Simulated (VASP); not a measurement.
# MgS (I4/mmm) in VASP: a series of runs

The runs below take MgS through single point, relaxation of the atoms, with LDA.

Program: VASP 6.6.1. These are calculated values, not measurements. Logs are shortened: lines on timing, memory, paths and dates and some standing lists are left out, and cuts for length are marked.

## 1. The cell of the first run

It takes space group I4/mmm (No. 139, tetragonal). Conventional cell: a = 3.591 Å, b = 3.591 Å, c = 5.158 Å, α = 90.00°, β = 90.00°, γ = 90.00°. Within 3.4 Å of Mg (site symmetry 4/mmm) lie 6 S at 2.54 to 2.58 Å. S (site symmetry 4/mmm) has 6 Mg at 2.54 to 2.58 Å within 3.4 Å.

## 2. Single point, LDA (strained cell)

Input file INCAR:

```
PREC = Accurate ; ENCUT = 600
EDIFF = 1E-6 ; ISMEAR = 0
SIGMA = 0.02 ; LREAL = False
LASPH = True ; NELM = 120
ALGO = Normal ; ISIF = 2
LWAVE = False ; LCHARG = False
NBANDS = 11 ; GGA_COMPAT = False
```

Input file KPOINTS:

```
Automatic mesh
0
Gamma
  6 6 6
```

Input file POSCAR:

```
MgS
1.0
    0.0000000000      2.5395368121      2.5788518133
    2.5395368121      0.0000000000      2.5788518133
    2.5395368121      2.5395368121      0.0000000000
Mg S
1 1
Direct
    0.0000000000      0.0000000000      0.0000000000
    0.5000000000      0.5000000000      0.5000000000
```

Potentials or basis: VASP PAW LDA potentials, release 64 (Mg, S).

Launch:

```sh
$ cat potpaw_LDA.64/Mg/POTCAR potpaw_LDA.64/S/POTCAR > POTCAR
$ mpirun -np 1 vasp_std > vasp.out
```

OUTCAR:

```text
PREC = Accurate
   ENCUT = 600
   EDIFF = 1E-6
   ISMEAR = 0
   LREAL = False
   LASPH = True
   NELM = 120
   ISIF = 2

 ion  position               nearest neighbor table
   1  0.000  0.000  0.000-   2 2.54   2 2.54   2 2.54   2 2.54   2 2.58   2 2.58
   2  0.500  0.500  0.500-   1 2.54   1 2.54   1 2.54   1 2.54   1 2.58   1 2.58

  LATTYP: Found a body centered tetragonal cell.
 ALAT       =     3.5914474018
 C/A-ratio  =     1.4361072430

  Lattice vectors:

 A1 = (  -2.5395368121,   0.0000000000,   2.5788518133)
 A2 = (   2.5395368121,   0.0000000000,   2.5788518133)
 A3 = (   0.0000000000,   2.5395368121,  -2.5788518133)

Analysis of symmetry for initial positions (statically):
=====================================================================
 Subroutine PRICEL returns:
 Original cell was already a primitive cell.

 Routine SETGRP: Setting up the symmetry group for a
 body centered tetragonal supercell.

 Subroutine GETGRP returns: Found 16 space group operations
 (whereof 16 operations were pure point group operations)
 out of a pool of 16 trial point group operations.

The static configuration has the point symmetry D_4h.

Analysis of symmetry for dynamics (positions and initial velocities):
=====================================================================
 Subroutine PRICEL returns:
 Original cell was already a primitive cell.

 Routine SETGRP: Setting up the symmetry group for a
 body centered tetragonal supercell.

 Subroutine GETGRP returns: Found 16 space group operations
 (whereof 16 operations were pure point group operations)
 out of a pool of 16 trial point group operations.

The dynamic configuration has the point symmetry D_4h.

 Subroutine INISYM returns: Found 16 space group operations
 (whereof 16 operations are pure point group operations),
 and found     1 'primitive' translations

----------------------------------------------------------------------------------------

                                     Primitive cell

  volume of cell :      33.2633

  direct lattice vectors                    reciprocal lattice vectors
     0.000000000  2.539536812  2.578851813    -0.196886297  0.196886297  0.193884735
     2.539536812  0.000000000  2.578851813     0.196886297 -0.196886297  0.193884735
     2.539536812  2.539536812  0.000000000     0.196886297  0.196886297 -0.193884735

  length of vectors
     3.619354072  3.619354072  3.591447402     0.339292969  0.339292969  0.339292969

  position of ions in fractional coordinates (direct lattice)
[... 88 lines left out ...]
   TEBEG  =    0.0;   TEEND  =   0.0 temperature during run
   PSTRESS=    0.0 pullay stress
   NELECT =       8.0000    total number of electrons
   NUPDOWN=      -1.0000    fix difference up-down
   EMIN   =  10.00;   EMAX   =-10.00  energy-range for DOS
   EFERMI =   0.00;   METHOD = LEGACY
   ISMEAR =     0;   SIGMA  =   0.02  broadening in eV -4-tet -1-fermi 0-gaus
   EFERMI_NEDOS =   21; number of points for ismear=-14 and -15
   IALGO  =     38    algorithm
   IMIX   =      4    mixing-type and parameters
     AMIX     =   0.40;   BMIX     =  1.00
     AMIX_MAG =   1.60;   BMIX_MAG =  1.00
  volume/ion in A,a.u.               =      16.63       112.24
  Fermi-wavevector in a.u.,A,eV,Ry     =   1.018083  1.923897 14.102333  1.036492
  Thomas-Fermi vector in A             =   2.151520
   LORBIT       =      0    0 simple, 1 ext, 2 COOP (PROOUT), +10 PAW based schemes
   GGA     = CA    functional components
   LHFCALC =     F    Hartree Fock is set to
   AEXX    =    0.0000 exact exchange contribution
   IVDW    =     0    specifies the selected vdW correction
   LEPSILON=     F    determine dielectric tensor
   LRPA    =     F    only Hartree local field effects (RPA)
 non-spin polarized calculation
 Gauss-broadening in eV      SIGMA  =   0.02
  energy-cutoff  :      600.00
  volume of cell :       33.26
 maximum number of plane-waves:      1123
 NGX is ok and might be reduce to    30

 number of electron       8.0000001 magnetization

 Free energy of the ion-electron system (eV)
  ---------------------------------------------------
  ext. energy  EPLUGINS =         0.00000000
  ---------------------------------------------------
  free energy    TOTEN  =        -9.58679076 eV

  energy without entropy =       -9.58679076  energy(sigma->0) =       -9.58679076

 E-fermi :   4.2403     XC(G=0): -10.2241

 val. band max:        4.1572891026   @ k =   0.0000   0.0000   0.0000
 cond. band min:       6.7613936047   @ k =   0.5000   0.0000   0.5000
 fundamental gap:      2.6041045021
 Fermi energy:         4.2403477806

 k-point     1 :       0.0000    0.0000    0.0000
  band No.  band energies     occupation
      1      -8.8677      2.00000
      2       4.0912      2.00000
      3       4.0912      2.00000
      4       4.1573      2.00000
      5       8.0685      0.00000
      6      11.7968      0.00000
      7      11.9623      0.00000
      8      11.9623      0.00000
      9      14.3225      0.00000
     10      14.5452      0.00000
     11      16.5985      0.00000
[... 309 lines left out ...]
 k-point    24 :       0.5000    0.0000    0.3333
  band No.  band energies     occupation
      1      -7.0668      2.00000
      2      -0.1321      2.00000
      3       1.5603      2.00000
      4       2.4944      2.00000
      5       7.6764      0.00000
      6       9.5426      0.00000
      7      14.3024      0.00000
      8      14.5136      0.00000
      9      17.2635      0.00000
     10      19.0125      0.00000
     11      20.3788      0.00000

 [... further k-points ...]

------------------------ aborting loop because EDIFF is reached ----------------------------------------

  FORCE on cell =-STRESS in cart. coord.  units (eV):
  Direction    XX          YY          ZZ          XY          YZ          ZX
  --------------------------------------------------------------------------------------
  -------------------------------------------------------------------------------------
  Total        0.2829665      0.2829665     -0.1242715      0.0000000     -0.0000000      0.0000000
  in kB       13.6295099     13.6295099     -5.9857260      0.0000000     -0.0000000      0.0000000
  external PRESSURE =       7.0910979 kB  Pullay stress =       0.0000000 kB

 VOLUME and BASIS-vectors are now :
 -----------------------------------------------------------------------------
  energy-cutoff  :      600.00
  volume of cell :       33.26
      direct lattice vectors                 reciprocal lattice vectors
     0.000000000  2.539536812  2.578851813    -0.196886297  0.196886297  0.193884735
     2.539536812  0.000000000  2.578851813     0.196886297 -0.196886297  0.193884735
     2.539536812  2.539536812  0.000000000     0.196886297  0.196886297 -0.193884735

 POSITION                                       TOTAL-FORCE (eV/Angst)
 -----------------------------------------------------------------------------------
      0.00000      0.00000      0.00000        -0.000000      0.000000      0.000000
      2.53954      2.53954      2.57885         0.000000     -0.000000     -0.000000
 -----------------------------------------------------------------------------------
    total drift:                               -0.000000     -0.000000      0.000000

  FREE ENERGIE OF THE ION-ELECTRON SYSTEM (eV)
  ---------------------------------------------------
  free  energy   TOTEN  =        -9.5867907611 eV

  energy  without entropy=       -9.5867907611  energy(sigma->0) =       -9.58679076
```

Wall time 12 s (1 thread of Intel Xeon (Emerald Rapids), shared host); peak memory 0.15 GiB.

Results:

```yaml
Free_energy: -9.5868 eV
Pressure: 0.7 GPa
Band_gap_on_the_k_mesh: 2.60 eV (least direct gap 3.91 eV)
```

Caveat: the cell differs from its parent crystal (strained cell). A k mesh can miss the band edges.

## 3. Relaxation of the atoms, LDA (strained cell)

Input file INCAR:

```
ALGO = Normal
EDIFF = 1E-7
EDIFFG = -0.002
ENCUT = 520
GGA_COMPAT = F
IBRION = 2
ISIF = 2
ISMEAR = 0
LASPH = T
LCHARG = F
LREAL = F
LWAVE = F
NELM = 120
NELMIN = 4
NSW = 60
PREC = Accurate
SIGMA = 0.02
```

Input file KPOINTS:

```
k-points
0
Gamma
  6 6 6
```

POSCAR is that of step 2.

Potentials or basis: VASP PAW LDA potentials, release 64 (Mg, S).

Launch:

```sh
$ cat potpaw_LDA.64/Mg/POTCAR potpaw_LDA.64/S/POTCAR > POTCAR
$ mpirun -np 1 vasp_std > vasp.out
```

OUTCAR:

```text
EDIFF = 1E-7
   EDIFFG = -0.002
   ENCUT = 520
   IBRION = 2
   ISIF = 2
   ISMEAR = 0
   LASPH = T
   LREAL = F
   NELM = 120
   NELMIN = 4
   NSW = 60
   PREC = Accurate

 ion  position               nearest neighbor table
   1  0.000  0.000  0.000-   2 2.54   2 2.54   2 2.54   2 2.54   2 2.58   2 2.58
   2  0.500  0.500  0.500-   1 2.54   1 2.54   1 2.54   1 2.54   1 2.58   1 2.58

  LATTYP: Found a body centered tetragonal cell.
 ALAT       =     3.5914474018
 C/A-ratio  =     1.4361072430

  Lattice vectors:

 A1 = (  -2.5395368121,   0.0000000000,   2.5788518133)
 A2 = (   2.5395368121,   0.0000000000,   2.5788518133)
 A3 = (   0.0000000000,   2.5395368121,  -2.5788518133)

Analysis of symmetry for initial positions (statically):
=====================================================================
 Subroutine PRICEL returns:
 Original cell was already a primitive cell.

 Routine SETGRP: Setting up the symmetry group for a
 body centered tetragonal supercell.

 Subroutine GETGRP returns: Found 16 space group operations
 (whereof 16 operations were pure point group operations)
 out of a pool of 16 trial point group operations.

[... 170 lines left out ...]
 k-point     1 :       0.0000    0.0000    0.0000
  band No.  band energies     occupation
      1      -8.8678      2.00000
      2       4.0912      2.00000
      3       4.0912      2.00000
      4       4.1573      2.00000
      5       8.0685      0.00000
      6      11.7971      0.00000
      7      11.9625      0.00000
      8      11.9625      0.00000
[... 243 lines left out ...]
 k-point    24 :       0.5000    0.0000    0.3333
  band No.  band energies     occupation
      1      -7.0669      2.00000
      2      -0.1320      2.00000
      3       1.5604      2.00000
      4       2.4946      2.00000
      5       7.6766      0.00000
      6       9.5428      0.00000
      7      14.3026      0.00000
      8      14.5138      0.00000

 [... further k-points ...]

------------------------ aborting loop because EDIFF is reached ----------------------------------------

  FORCE on cell =-STRESS in cart. coord.  units (eV):
  Direction    XX          YY          ZZ          XY          YZ          ZX
  --------------------------------------------------------------------------------------
  -------------------------------------------------------------------------------------
  Total        0.2784042      0.2784042     -0.1287040      0.0000000     -0.0000000      0.0000000
  in kB       13.4097596     13.4097596     -6.1992228      0.0000000     -0.0000000      0.0000000
  external PRESSURE =       6.8734321 kB  Pullay stress =       0.0000000 kB

 VOLUME and BASIS-vectors are now :
 -----------------------------------------------------------------------------
  energy-cutoff  :      520.00
  volume of cell :       33.26
      direct lattice vectors                 reciprocal lattice vectors
     0.000000000  2.539536812  2.578851813    -0.196886297  0.196886297  0.193884735
     2.539536812  0.000000000  2.578851813     0.196886297 -0.196886297  0.193884735
     2.539536812  2.539536812  0.000000000     0.196886297  0.196886297 -0.193884735

 POSITION                                       TOTAL-FORCE (eV/Angst)
 -----------------------------------------------------------------------------------
      0.00000      0.00000      0.00000         0.000000     -0.000000      0.000000
      2.53954      2.53954      2.57885        -0.000000      0.000000      0.000000
 -----------------------------------------------------------------------------------
    total drift:                                0.000000      0.000000      0.000000

  FREE ENERGIE OF THE ION-ELECTRON SYSTEM (eV)
  ---------------------------------------------------
  free  energy   TOTEN  =        -9.5863895104 eV

  energy  without entropy=       -9.5863895104  energy(sigma->0) =       -9.58638951

 reached required accuracy - stopping structural energy minimisation
```

Wall time 5.9 s (1 thread of Intel Xeon 8481C, shared host); peak memory 0.14 GiB.

Results:

```yaml
Free_energy: -9.5864 eV
Pressure_after_relaxing: 0.7 GPa
Band_gap_on_the_k_mesh: 2.60 eV (least direct gap 3.91 eV)
```

Final structure:
```cif
data_structure
_symmetry_space_group_name_H-M 'P 1'
_symmetry_Int_Tables_number 1
_cell_length_a 3.6194
_cell_length_b 3.6194
_cell_length_c 3.5914
_cell_angle_alpha 60.255
_cell_angle_beta 60.255
_cell_angle_gamma 59.491
_cell_volume 33.26
loop_
_atom_site_label
_atom_site_type_symbol
_atom_site_fract_x
_atom_site_fract_y
_atom_site_fract_z
_atom_site_occupancy
Mg1 Mg 0.00000 0.00000 0.00000 1
S1 S 0.50000 0.50000 0.50000 1
```

Caveat: the cell differs from its parent crystal (strained cell). A k mesh can miss the band edges.
